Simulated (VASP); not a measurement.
# Na3Al4Cl16 (a cell with a defect) in VASP: a series of runs

Runs on Na3Al4Cl16 (a cell with a defect). Level: PBE. Tasks: single point.

All numbers are computed with VASP 6.6.1; they aren't measurements. Logs are shortened: lines on timing, memory, paths and dates and some standing lists are left out, and cuts for length are marked.

**1. The cell of the first run**

The cell holds a defect, 23 atoms: a = 6.683 Å, b = 9.985 Å, c = 10.425 Å, α = 90.00°, β = 90.00°, γ = 90.00°.

**2. Single point, PBE**

Input file INCAR:

```
PREC = Accurate
ENCUT = 400
EDIFF = 1E-6
ISMEAR = -1
SIGMA = 0.05
LREAL = F
LASPH = T
NELM = 120
ALGO = Normal
ISIF = 2
LWAVE = F
LCHARG = F
GGA = PE
NBANDS = 90
NELECT = 146.0
GGA_COMPAT = F
```

Input file KPOINTS:

```
regular mesh
0
Gamma
  1 1 1
```

Input file POSCAR:

```
Na3Al4Cl16
1.0
    6.6831700000      0.0000000000      0.0000000000
    0.0000000000      9.9848600000      0.0000000000
    0.0000000000      0.0000000000     10.4252200000
Na Al Cl
3 4 16
Direct
    0.2907302971     -0.0059790523      0.3752726561
    0.5521481572      0.5450151529      0.0977053722
    1.0600059553      0.4807578674      0.6518615434
    0.5696398565      0.2633386948      0.7950719505
    0.8981067368      0.7397800270      0.2852505750
    0.5087406126      0.7325691096      0.7179033152
    0.0341903618      0.2604843733      0.2065472000
    0.6680512392      0.0862405682      0.8868589824
    0.7599986234      0.9089261141      0.3776515028
    0.3488464307      0.6228329691      0.5789997717
    0.2069377257      0.4020787472      0.0954799995
    0.7166060417      0.4117533946      0.9028586447
    0.7991866135      0.5518454941      0.3777090555
    0.4333272983      0.9347351891      0.6388738079
    0.1390058909      0.0845780512      0.1209470879
    0.7125510798      0.2782112118      0.6065579431
    0.7238181881      0.7791396174      0.1056668348
    0.3238732518      0.7272109975      0.8941969570
    0.1619590703      0.2560877168      0.3888646954
    0.2628543042      0.3015064808      0.7757150449
    0.2261950541      0.7274914220      0.2733371574
    0.8179950532      0.6822529309      0.7238888004
    0.7139127091      0.2589019776      0.2486566231
```

Potentials or basis: VASP PAW PBE potentials, release 64 (Na_pv, Al, Cl).

Command:

```
cat potpaw_PBE.64/Na_pv/POTCAR potpaw_PBE.64/Al/POTCAR potpaw_PBE.64/Cl/POTCAR > POTCAR
mpirun -np 1 vasp_gam > vasp.out
```

OUTCAR:

```text
PREC = Accurate
   ENCUT = 400
   EDIFF = 1E-6
   ISMEAR = -1
   LREAL = F
   LASPH = T
   NELM = 120
   ISIF = 2
   GGA = PE
   NELECT = 146.0

 ion  position               nearest neighbor table
   1  0.291  0.994  0.375-
   2  0.552  0.545  0.098-  17 2.61  12 2.67  11 2.71
   3  0.060  0.481  0.652-  10 2.51  20 2.59  22 2.69
   4  0.570  0.263  0.795-  20 2.10  12 2.10   8 2.12  16 2.19
   5  0.898  0.740  0.285-   9 2.15  21 2.20  13 2.21  17 2.24
   6  0.509  0.733  0.718-  10 2.11  22 2.13  18 2.22  14 2.24
   7  0.034  0.260  0.207-  19 2.08  15 2.09  11 2.16  23 2.19
   8  0.668  0.086  0.887-   4 2.12
   9  0.760  0.909  0.378-   5 2.15
  10  0.349  0.623  0.579-   6 2.11   3 2.51
  11  0.207  0.402  0.095-   7 2.16   2 2.71
  12  0.717  0.412  0.903-   4 2.10   2 2.67
  13  0.799  0.552  0.378-   5 2.21
  14  0.433  0.935  0.639-   6 2.24
  15  0.139  0.085  0.121-   7 2.09
  16  0.713  0.278  0.607-   4 2.19
  17  0.724  0.779  0.106-   5 2.24   2 2.61
  18  0.324  0.727  0.894-   6 2.22
  19  0.162  0.256  0.389-   7 2.08
  20  0.263  0.302  0.776-   4 2.10   3 2.59
  21  0.226  0.727  0.273-   5 2.20
  22  0.818  0.682  0.724-   6 2.13   3 2.69
  23  0.714  0.259  0.249-   7 2.19

  LATTYP: Found a simple orthorhombic cell.
 ALAT       =     6.6831700000
 B/A-ratio  =     1.4940305274
 C/A-ratio  =     1.5599214145

  Lattice vectors:

 A1 = (   6.6831700000,   0.0000000000,   0.0000000000)
 A2 = (   0.0000000000,   9.9848600000,   0.0000000000)
 A3 = (   0.0000000000,   0.0000000000,  10.4252200000)

Analysis of symmetry for initial positions (statically):
=====================================================================
 Subroutine PRICEL returns:
 Original cell was already a primitive cell.

 Routine SETGRP: Setting up the symmetry group for a
 simple orthorhombic supercell.

 Subroutine GETGRP returns: Found  1 space group operations
 (whereof  1 operations were pure point group operations)
 out of a pool of  8 trial point group operations.

The static configuration has the point symmetry C_1 .

Analysis of symmetry for dynamics (positions and initial velocities):
=====================================================================
 Subroutine PRICEL returns:
 Original cell was already a primitive cell.

 Routine SETGRP: Setting up the symmetry group for a
 simple orthorhombic supercell.

 Subroutine GETGRP returns: Found  1 space group operations
 (whereof  1 operations were pure point group operations)
 out of a pool of  8 trial point group operations.

The dynamic configuration has the point symmetry C_1 .

 Subroutine INISYM returns: Found  1 space group operations
 (whereof  1 operations are pure point group operations),
 and found     1 'primitive' translations

----------------------------------------------------------------------------------------

                                     Primitive cell

  volume of cell :     695.6803

  direct lattice vectors                    reciprocal lattice vectors
     6.683170000  0.000000000  0.000000000     0.149629592  0.000000000  0.000000000
     0.000000000  9.984860000  0.000000000     0.000000000  0.100151630  0.000000000
     0.000000000  0.000000000 10.425220000     0.000000000  0.000000000  0.095921237

  length of vectors
     6.683170000  9.984860000 10.425220000     0.149629592  0.100151630  0.095921237

  position of ions in fractional coordinates (direct lattice)
     0.290730297  0.994020948  0.375272656
     0.552148157  0.545015153  0.097705372
     0.060005955  0.480757867  0.651861543
     0.569639856  0.263338695  0.795071951
     0.898106737  0.739780027  0.285250575
     0.508740613  0.732569110  0.717903315
[... 15 lines left out ...]
     0.817995053  0.682252931  0.723888800
     0.713912709  0.258901978  0.248656623

  ion indices of the primitive-cell ions
   primitive index   ion index
                 1           1
                 2           2
                 3           3
                 4           4
                 5           5
                 6           6
[... 15 lines left out ...]
                22          22
                23          23

----------------------------------------------------------------------------------------

 KPOINTS: regular mesh

Automatic generation of k-mesh.
 Grid dimensions read from file:
 generate k-points for:    1    1    1

 Generating k-lattice:

  Cartesian coordinates                     Fractional coordinates (reciprocal lattice)
     0.149629592  0.000000000  0.000000000     1.000000000  0.000000000  0.000000000
     0.000000000  0.100151630  0.000000000     0.000000000  1.000000000  0.000000000
     0.000000000  0.000000000  0.095921237     0.000000000  0.000000000  1.000000000

  Length of vectors
     0.149629592  0.100151630  0.095921237

  Shift w.r.t. Gamma in fractional coordinates (k-lattice)
     0.000000000  0.000000000  0.000000000

 Subroutine IBZKPT returns following result:
 ===========================================

 Found      1 irreducible k-points:

 Following reciprocal coordinates:
            Coordinates               Weight
  0.000000  0.000000  0.000000      1.000000
   k-points           NKPTS =      1   k-points in BZ     NKDIM =      1   number of bands    NBANDS=     90
   number of dos      NEDOS =    301   number of ions     NIONS =     23
   total plane-waves  NPLWV = 235200
   dimension x,y,z NGX =    48 NGY =   70 NGZ =   70
   dimension x,y,z NGXF=    96 NGYF=  140 NGZF=  140
   ions per type =               3   4  16
   NGX,Y,Z   is equivalent  to a cutoff of  11.94, 11.65, 11.16 a.u.
   NGXF,Y,Z  is equivalent  to a cutoff of  23.88, 23.31, 22.33 a.u.
 SYSTEM =  unknown system
   PREC   = accura    normal or accurate (medium, high low for compatibility)
   ISTART =      0    job   : 0-new  1-cont  2-samecut
   ICHARG =      2    charge: 1-file 2-atom 10-const
   ISPIN  =      1    spin polarized calculation?
   LNONCOLLINEAR =      F non collinear calculations
   LSORBIT =      F    spin-orbit coupling
   LASPH  =      T    aspherical Exc in radial PAW
   ENCUT  =  400.0 eV  29.40 Ry    5.42 a.u.  10.90 16.28 17.00*2*pi/ulx,y,z
   NELM   =    120;   NELMIN=  2; NELMDL= -5     # of ELM steps
   EDIFF  = 0.1E-05   stopping-criterion for ELM
   LREAL  =      F    real-space projection
   EDIFFG = 0.1E-04   stopping-criterion for IOM
   NSW    =      0    number of steps for IOM
   IBRION =     -1    ionic relax: 0-MD 1-quasi-New 2-CG
   NFREE  =      0    steps in history (QN), initial steepest desc. (CG)
   ISIF   =      2    stress and relaxation
   ISYM   =      2    0-nonsym 1-usesym 2-fastsym
   POTIM  = 0.5000    time-step for ionic-motion
   TEBEG  =    0.0;   TEEND  =   0.0 temperature during run
   PSTRESS=    0.0 pullay stress
   NELECT =     146.0000    total number of electrons
   NUPDOWN=      -1.0000    fix difference up-down
   EMIN   =  10.00;   EMAX   =-10.00  energy-range for DOS
   EFERMI =   0.00;   METHOD = LEGACY
   ISMEAR =    -1;   SIGMA  =   0.05  broadening in eV -4-tet -1-fermi 0-gaus
   EFERMI_NEDOS =   21; number of points for ismear=-14 and -15
   IALGO  =     38    algorithm
   IMIX   =      4    mixing-type and parameters
     AMIX     =   0.40;   BMIX     =  1.00
     AMIX_MAG =   1.60;   BMIX_MAG =  1.00
  volume/ion in A,a.u.               =      30.25       204.12
  Fermi-wavevector in a.u.,A,eV,Ry     =   0.972872  1.838462 12.877651  0.946481
  Thomas-Fermi vector in A             =   2.103206
   LORBIT       =      0    0 simple, 1 ext, 2 COOP (PROOUT), +10 PAW based schemes
   GGA     = PE    functional components
   LHFCALC =     F    Hartree Fock is set to
   AEXX    =    0.0000 exact exchange contribution
   IVDW    =     0    specifies the selected vdW correction
   LEPSILON=     F    determine dielectric tensor
   LRPA    =     F    only Hartree local field effects (RPA)
 non-spin polarized calculation
  energy-cutoff  :      400.00
  volume of cell :      695.68
 maximum number of plane-waves:      6326
 NGX is ok and might be reduce to    42
   NGX = 21   NGY = 33   NGZ = 35

 number of electron     145.9999994 magnetization

 Free energy of the ion-electron system (eV)
  ---------------------------------------------------
  ext. energy  EPLUGINS =         0.00000000
  ---------------------------------------------------
  free energy    TOTEN  =       -83.07760109 eV

  energy without entropy =      -83.07760109  energy(sigma->0) =      -83.07760109

 E-fermi :   0.2663     XC(G=0):  -7.1702

 val. band max:       -1.0132702171   @ k =   0.0000   0.0000   0.0000
 cond. band min:       3.3304748295   @ k =   0.0000   0.0000   0.0000
 fundamental gap:      4.3437450467
 Fermi energy:         0.2663086360

 k-point     1 :       0.0000    0.0000    0.0000
  band No.  band energies     occupation
      1     -23.5497      2.00000
      2     -23.5201      2.00000
      3     -23.5024      2.00000
      4     -23.1843      2.00000
      5     -23.1706      2.00000
      6     -23.1517      2.00000
[... 77 lines left out ...]
     84       6.1692      0.00000
     85       6.2843      0.00000
 [bands above 85 left out]

------------------------ aborting loop because EDIFF is reached ----------------------------------------

  FORCE on cell =-STRESS in cart. coord.  units (eV):
  Direction    XX          YY          ZZ          XY          YZ          ZX
  --------------------------------------------------------------------------------------
  -------------------------------------------------------------------------------------
  Total        3.9965580     14.5033111     13.8314594      3.6225530      5.5980403      2.6631545
  in kB        9.2042199     33.4016582     31.8543592      8.3428727     12.8924925      6.1333426
  external PRESSURE =      24.8200791 kB  Pullay stress =       0.0000000 kB

 VOLUME and BASIS-vectors are now :
 -----------------------------------------------------------------------------
  energy-cutoff  :      400.00
  volume of cell :      695.68
      direct lattice vectors                 reciprocal lattice vectors
     6.683170000  0.000000000  0.000000000     0.149629592  0.000000000  0.000000000
     0.000000000  9.984860000  0.000000000     0.000000000  0.100151630  0.000000000
     0.000000000  0.000000000 10.425220000     0.000000000  0.000000000  0.095921237

 POSITION                                       TOTAL-FORCE (eV/Angst)
 -----------------------------------------------------------------------------------
      1.94300      9.92516      3.91230         0.155745     -0.054761      0.024612
      3.69010      5.44190      1.01860        -0.208022     -0.146182      0.099678
      0.40103      4.80030      6.79580        -0.647784     -0.355288     -0.119001
      3.80700      2.62940      8.28880         0.876343     -0.875947     -0.752980
      6.00220      7.38660      2.97380        -0.603624     -0.216911     -0.276123
      3.40000      7.31460      7.48430        -0.834882      1.311729      0.516415
[... 15 lines left out ...]
      5.46680      6.81220      7.54670        -0.110770      0.500253      0.124587
      4.77120      2.58510      2.59230         0.476798      0.117507     -0.829491
 -----------------------------------------------------------------------------------
    total drift:                                0.000858      0.001449     -0.000225

  FREE ENERGIE OF THE ION-ELECTRON SYSTEM (eV)
  ---------------------------------------------------
  free  energy   TOTEN  =       -83.0776010892 eV

  energy  without entropy=      -83.0776010892  energy(sigma->0) =      -83.07760109
```

It took 2.5 min on 1 thread of Intel Xeon 8259CL, shared host; peak memory 0.48 GiB.

Results:

```yaml
Free_energy: -83.0776 eV
Largest_force: 1.837 eV/Å
```

Forces in eV/Å, atoms in the order of the input:
```
Na   0.156 -0.055  0.025
Na  -0.208 -0.146  0.100
Na  -0.648 -0.355 -0.119
Al   0.876 -0.876 -0.753
Al  -0.604 -0.217 -0.276
Al  -0.835  1.312  0.516
Al  -0.891  0.160 -0.356
Cl  -0.156 -0.240  0.184
Cl   0.623  0.123  0.592
Cl   0.085 -0.730 -0.827
Cl  -0.471  0.587 -0.024
Cl   0.441  1.015  0.690
Cl   0.323  0.806 -0.422
Cl   0.174 -0.282  0.047
Cl   0.115 -1.232 -0.401
Cl  -0.086  0.063  0.105
Cl   0.810 -0.501  0.110
Cl   0.640 -0.233 -0.345
Cl   0.687  0.098  1.701
Cl  -0.651 -0.305  0.102
Cl  -0.746  0.389  0.056
Cl  -0.111  0.500  0.125
Cl   0.477  0.118 -0.829
```

Levels at points of the mesh, in eV from the Fermi level:
```csv
k point,band 70,band 71,band 72,band 73,band 74,band 75,band 76,band 77
"(0.00, 0.00, 0.00)",-1.75,-1.66,-1.52,-1.28,3.06,4.16,4.34,4.67
```

Caveat: the k points lie up to 0.94 Å⁻¹ apart, too coarse for converged energies, forces and pressures; the cell carries a net charge on a neutralising background, which shifts energy and pressure; the cell is charged against a uniform background, so pressure and absolute levels hang on convention.

(Continued in part 2 of 2.)
